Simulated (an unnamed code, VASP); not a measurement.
Two plane-wave programs on CaF2

File INCAR:

```
PREC     = Accurate       # precision mode
ENCUT    = 600            # plane-wave cutoff, eV
EDIFF    = 1E-6           # SCF threshold, eV
ISMEAR   = 0              # smearing method
SIGMA    = 0.1            # smearing width, eV
LREAL    = F              # projectors in reciprocal space
LASPH    = T              # aspherical terms in the spheres
NELM     = 120            # most SCF steps
ALGO     = Normal         # electronic algorithm
ISIF     = 2              # what is computed and relaxed
LWAVE    = F              # write WAVECAR
LCHARG   = F              # write CHGCAR
GGA      = PE             # functional
NBANDS   = 19             # bands
GGA_COMPAT= F
```

File KPOINTS:

```
Automatic mesh
0
Gamma
  6 6 6
```

File POSCAR:

```
CaF2
1.0
    0.0000000000      2.7316045000      2.7316045000
    2.7316045000      0.0000000000      2.7316045000
    2.7316045000      2.7316045000      0.0000000000
Ca F
1 2
Direct
    0.0000000000      0.0000000000      0.0000000000
    0.2500000000      0.2500000000      0.2500000000
    0.7500000000      0.7500000000      0.7500000000
```

Input for the unnamed code:

```yaml
crystal:
  lattice:
    - [0.0, 2.7316045, 2.7316045]
    - [2.7316045, 0.0, 2.7316045]
    - [2.7316045, 2.7316045, 0.0]
  atoms:
    - { symbol: Ca, position: [0.0, 0.0, 0.0] }
    - { symbol: F, position: [0.25, 0.25, 0.25] }
    - { symbol: F, position: [0.75, 0.75, 0.75] }
basis:
  ecutwfc: 420
kpoints:
  mp_grid: { grid: [6, 6, 6] }
hamiltonian:
  xc: pbe
  pseudopotentials: { kind: paw, paw: { folder: soft_1 } }
scf:
  occupations: { method: gaussian, width: 0.1 }
output:
  forces: true
  stress: true
  eigenvalues: true
```

Alike in both runs: task single point; functional PBE; k mesh 6 × 6 × 6; occupations gaussian, width 0.1 eV; no spin polarisation.

|  | VASP | unnamed code |
| --- | --- | --- |
| version | VASP 6.6.1 | unnamed code |
| potentials or method | VASP PAW PBE potentials, release 64 (Ca_sv, F) | scalar-relativistic, plane waves, PAW |
| plane-wave cutoff (eV) | 600 | 420 |
| valence electrons in the cell | 24 | 24 |

|  | VASP | unnamed code | unnamed code less VASP |
| --- | --- | --- | --- |
| gap on the k mesh at the Fermi level (eV) | 7.28 | 7.30 | +0.019 |
| least direct gap on the mesh (eV) | 7.53 | 7.55 | +0.018 |
| pressure (GPa) | 2.4 | 2.2 | -0.22 |

The functional is the same, so the differences come from potentials, cutoffs and numerics.

How long it took:

|  | unnamed code | VASP |
| --- | --- | --- |
| wall time | 0.38 s | not given |
| run on | 4 threads | 1 core |
| processor | Arm Neoverse V2 | Intel Xeon 8259CL |
| launch command | `dft run input.yaml --threads 4 --pin off --max-ram 10240MiB --backend cpu --events-out ev --progress --plain --runs-dir out` | `mpirun -np 1 vasp_std > vasp.out` |

Each run was timed once on a host shared with other jobs, which can slow it. A time includes anything else that the run computed. The unnamed code was a development build. These times show the scale of the cost.
